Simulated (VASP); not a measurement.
Input of a VASP 6.6.1 run:

The input INCAR:

```
SYSTEM = Dy3O2
ALGO     = Normal         ! electronic algorithm
EDIFF    = 1E-7           ! SCF threshold, eV
EDIFFG   = -0.01          ! ionic threshold
ENCUT    = 600            ! plane-wave cutoff, eV
GGA      = PE             ! functional
GGA_COMPAT= .False.      
IBRION   = 2              ! ionic algorithm
ISIF     = 3              ! what is computed and relaxed
ISMEAR   = 0              ! smearing method
LASPH    = .True.         ! aspherical terms in the spheres
LCHARG   = .False.        ! write CHGCAR
LMAXMIX  = 6              ! l up to which the mixer works
LREAL    = .False.        ! projectors in reciprocal space
LWAVE    = .False.        ! write WAVECAR
NELM     = 200            ! most SCF steps
NELMIN   = 4            
NSW      = 100            ! ionic steps
PREC     = Accurate       ! precision mode
SIGMA    = 0.1            ! smearing width, eV
```

Contents of KPOINTS:

```
k-points
0
Gamma
  12 12 10
  0 0 0
```

The input POSCAR:

```
Dy3O2
1.0
    5.6097734924      0.0000000000      0.0000000000
   -2.8048867462      4.8582063539      0.0000000000
    0.0000000000      0.0000000000      3.8649753299
Dy O
3 2
Direct
    0.5000000000      0.0000000000      0.0000000000
    0.0000000000      0.5000000000      0.0000000000
    0.5000000000      0.5000000000      0.0000000000
    0.0000000000      0.0000000000      0.7622109004
    0.0000000000      0.0000000000      0.2377890996
```

Potentials or basis: VASP PAW PBE potentials, release 64 (Dy_3, O), 4f in core.

Run with:

```sh
$ cat potpaw_PBE.64/Dy_3/POTCAR potpaw_PBE.64/O/POTCAR > POTCAR
$ mpirun -np 1 vasp_std > vasp.out
```

**Question.** What does it give for the relaxed cell?

**Answer.** a = 5.812 Å, b = 5.812 Å, c = 3.827 Å, α = 90.00°, β = 90.00°, γ = 120.00°.

**Question.** Estimate the relaxed volume.

**Answer.** 22.39 Å³/atom.

Final structure:
```yaml
crystal:
  lattice:
    - [5.81223, 0.00000, 0.00000]
    - [-2.90612, 5.03354, 0.00000]
    - [0.00000, 0.00000, 3.82667]
  atoms:
    - { symbol: Dy, position: [0.50000, 0.00000, 0.00000] }
    - { symbol: Dy, position: [0.00000, 0.50000, 0.00000] }
    - { symbol: Dy, position: [0.50000, 0.50000, 0.00000] }
    - { symbol: O, position: [0.00000, 0.00000, 0.80596] }
    - { symbol: O, position: [0.00000, 0.00000, 0.19404] }
```

Caveat: spin-orbit coupling is left out, which moves the levels of the heavy elements; the 4f electrons are frozen in the core, so they carry no moment and show no levels; an odd number of electrons without spin polarisation forces a metal; a magnetic or distorted state may lie lower; the run has no spin polarisation. Spin polarisation is off, so any magnetic state and its effect on volume and gap are missing.

Time and hardware: the PBE cell relaxation behind this (5 atoms in its input) needed 33 min of wall time on one MPI rank of Intel Xeon 6975P-C (Granite Rapids). The host was shared, so the time is rough.
